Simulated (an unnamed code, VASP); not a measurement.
## GaAs: VASP beside the unnamed code

INCAR

```
SYSTEM = GaAs
PREC = Accurate ; ENCUT = 520
EDIFF = 1E-6 ; ISMEAR = -1
SIGMA = 0.02 ; LREAL = .FALSE.
LASPH = .TRUE. ; NELM = 60
ALGO = Normal ; ISIF = 2
LWAVE = .FALSE. ; LCHARG = .TRUE.
LDIPOL = .TRUE. ; IDIPOL = 3
DIPOL = 0.5 0.5 0.500 ; GGA = PE
LELF = .TRUE. ; LVHAR = .TRUE.
LVACPOTAV = .TRUE. ; NBANDS = 36
```

File KPOINTS:

```
Automatic mesh
0
G
  8 5 1
  0 0 0
```

File POSCAR:

```
GaAs
1.0
    4.0620561020      0.0000000000      0.0000000000
    0.0000000000      5.7446148306      0.0000000000
    0.0000000000      0.0000000000     20.0621000000
Ga As
3 3
Direct
    0.2500000000      0.1250000000      0.3987629385
    0.7500000000      0.6250000000      0.5000000000
    0.2500000000      0.1250000000      0.6012370615
    0.7500000000      0.8750000000      0.3987629385
    0.2500000000      0.3750000000      0.5000000000
    0.7500000000      0.8750000000      0.6012370615
```

Input for the unnamed code:

```yaml
crystal:
  lattice:
    - [4.062056102, 0.0, 0.0]
    - [0.0, 5.7446148306, 0.0]
    - [0.0, 0.0, 20.0621]
  atoms:
    - { symbol: Ga, position: [0.25, 0.125, 0.3987629385] }
    - { symbol: As, position: [0.75, 0.875, 0.3987629385] }
    - { symbol: Ga, position: [0.75, 0.625, 0.5] }
    - { symbol: As, position: [0.25, 0.375, 0.5] }
    - { symbol: Ga, position: [0.25, 0.125, 0.6012370615] }
    - { symbol: As, position: [0.75, 0.875, 0.6012370615] }
kpoints:
  mp_grid: { grid: [8, 5, 1] }
scf:
  occupations: { method: fermi_dirac, width: 0.02 }
hamiltonian:
  xc: pbe
  pseudopotentials: { kind: paw }
output:
  forces: true
  stress: true
  eigenvalues: true
  populations: true
efield:
  axis: 3
  amplitude: 0
  dipole_correction: true
```

Alike in both runs: task single point; functional PBE; k mesh 8 × 5 × 1; occupations fermi-dirac, width 0.02 eV; no spin polarisation.

|  | VASP | unnamed code |
| --- | --- | --- |
| version | VASP 6.6.1 | unnamed code |
| potentials or method | VASP PAW PBE potentials, release 64 (Ga_d, As) | PAW with the unnamed code's default frozen-core files, scalar-relativistic |
| plane-wave cutoff (eV) | 520 | 420 |
| valence electrons in the cell | 54 | 84 |

```tsv
	VASP	unnamed code	unnamed code less VASP
rms of the force components (eV/Å)	0.647	0.655	+0.0085
```

VASP's potentials hold 54 valence electrons a cell and the unnamed code's 84, so a difference there can come from the potentials and not from the codes.

Run times:

- unnamed code: 20 s of wall time on 2 threads of an Intel Xeon Platinum 8259CL (Skylake/Cascade Lake), started by `dft run input.yaml --threads 2 --pin off --max-ram 4096MiB --backend cpu --events-out ev --progress --plain --runs-dir out`.

Each time is that of a single run on a shared host, so it is rough. A time includes anything else that the run computed. The unnamed code was a development build.
